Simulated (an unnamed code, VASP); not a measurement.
# Cs2Au in VASP and in the unnamed code

INCAR

```
PREC = Accurate
ENCUT = 540
EDIFF = 1E-7
ISMEAR = 0
SIGMA = 0.1
LREAL = F
LASPH = T
NELM = 120
ALGO = Normal
ISIF = 3
LWAVE = F
LCHARG = F
GGA = PE
IBRION = 2
NSW = 90
EDIFFG = -0.04
GGA_COMPAT = F
NELMIN = 4
```

KPOINTS

```
regular mesh
0
Gamma
  4 4 4
```

The input POSCAR:

```
Cs2Au
1.0
    0.0000000000      4.0300062500      4.0300062500
    4.0300062500      0.0000000000      4.0300062500
    4.0300062500      4.0300062500      0.0000000000
Cs Au
2 1
Direct
    0.0000000000      0.0000000000      0.0000000000
    0.2500000000      0.2500000000      0.2500000000
    0.7500000000      0.7500000000      0.7500000000
```

Input for the unnamed code:

```yaml
crystal:
  lattice:
    - [0.0, 4.03000625, 4.03000625]
    - [4.03000625, 0.0, 4.03000625]
    - [4.03000625, 4.03000625, 0.0]
  atoms:
    - { symbol: Cs, position: [0.0, 0.0, 0.0] }
    - { symbol: Cs, position: [0.25, 0.25, 0.25] }
    - { symbol: Au, position: [0.75, 0.75, 0.75] }
basis:
  ecutwfc: 420
kpoints:
  mp_grid: { grid: [4, 4, 4] }
hamiltonian:
  xc: pbe
scf:
  occupations: { method: gaussian, width: 0.1 }
  lower_state_search: "off"
output:
  forces: true
  stress: true
  eigenvalues: true
relax:
  adjacent_minimum: "off"
  f_tol: 0.04
  max_steps: 70
  cell: { stress_tol: 0.4 }
```

Alike in both runs: task relaxation of cell and atoms; functional PBE; k mesh 4 × 4 × 4; occupations gaussian, width 0.1 eV; no spin polarisation.

```csv
,VASP,unnamed code
version,VASP 6.6.1,unnamed code
potentials or method,"VASP PAW PBE potentials, release 64 (Cs_sv, Au_sv_GW), cutoff 540 eV","scalar-relativistic, plane waves, PAW"
valence electrons in the cell,37,37
```

|  | VASP | unnamed code | unnamed code less VASP |
| --- | --- | --- | --- |
| gap on the k mesh at the Fermi level, each at its own relaxed structure (eV) | none | none | - |
| relaxed volume (Å³/atom) | 52.42 | 51.56 | -0.859 |
| relaxed length of the cell vector where the two differ most in proportion (Å) | 6.059 | 6.025 | -0.0333 |

A gap of «none» marks a metal or a gap that the smearing closes.

Neither program's run includes spin-orbit coupling. Noted on VASP's run: the volume moved by over 15 %.

Time and hardware:

- unnamed code: 14 s of wall time on 1 thread of an Intel Xeon Platinum 8259CL (Skylake/Cascade Lake), started by `dft run input.yaml --threads 1 --pin off --max-ram 2048MiB --backend cpu --events-out ev --progress --plain --runs-dir out`.

Each run was timed once on a shared host, so it is rough. The unnamed code's time covers its whole relaxation, of 4 steps. The unnamed code was a development build. These times show the scale of the cost.
